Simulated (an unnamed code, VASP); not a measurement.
Two plane-wave programs on BaTiO3

```
Ba Ti O
1.0
     3.91273    0.00000    0.00000
     0.00000    3.91273    0.00000
     0.00000    0.00000    3.98901
Ba Ti O
1 1 3
Direct
  0.00000 0.00000 0.99261
  0.50000 0.50000 0.47453
  0.50000 0.50000 0.03157
  0.50000 0.00000 0.51464
  0.00000 0.50000 0.51464
```

Change from the starting cell: strain -0.015 along x and y, -0.030 along z, atoms carried along.

Alike in both runs: task single point; functional r2SCAN; k mesh 8 × 8 × 8; occupations gaussian, width 0.05 eV; no spin polarisation.

|  | VASP | unnamed code |
| --- | --- | --- |
| version | VASP 6.6.1 | unnamed code |
| potentials or method | VASP PAW PBE potentials, release 64 (Ba_sv, Ti_sv, O) | scalar-relativistic, plane waves, PAW |
| plane-wave cutoff (eV) | 520 | 500 |
| valence electrons in the cell | 40 | 40 |

```tsv
	VASP	unnamed code	unnamed code less VASP
gap on the k mesh at the Fermi level (eV)	2.36	2.39	+0.031
least direct gap on the mesh (eV)	2.81	2.80	-0.007
pressure (GPa)	14.5	12.1	-2.41
traceless stress, the component that is largest in VASP (GPa)	2.73	2.50	-0.232
rms of the force components (eV/Å)	0.442	0.370	-0.0723
```

VASP's potentials were made for PBE, not for r2SCAN. Atom by atom the forces differ by 0.073 eV/Å (rms over components). With one functional, cell and mesh, what is left measures potentials, basis and numerics.

Spin-orbit coupling is off throughout.

How long it took:

|  | VASP | unnamed code |
| --- | --- | --- |
| wall time | not given | 15 s |
| run on | 1 core | 2 threads |
| processor | Intel Xeon 6975P-C (Granite Rapids) | Intel Xeon Platinum 8259CL (Skylake/Cascade Lake) |
| launch command | `mpirun -np 1 vasp_std > vasp.out` | `dft run input.yaml --threads 2 --pin off --max-ram 5120MiB --backend cpu --events-out ev --progress --plain --runs-dir out` |

Each time is that of a single run on a shared host, so it is rough. A run may also have computed things that aren't shown. The unnamed code was a development build. These times show the scale of the cost.
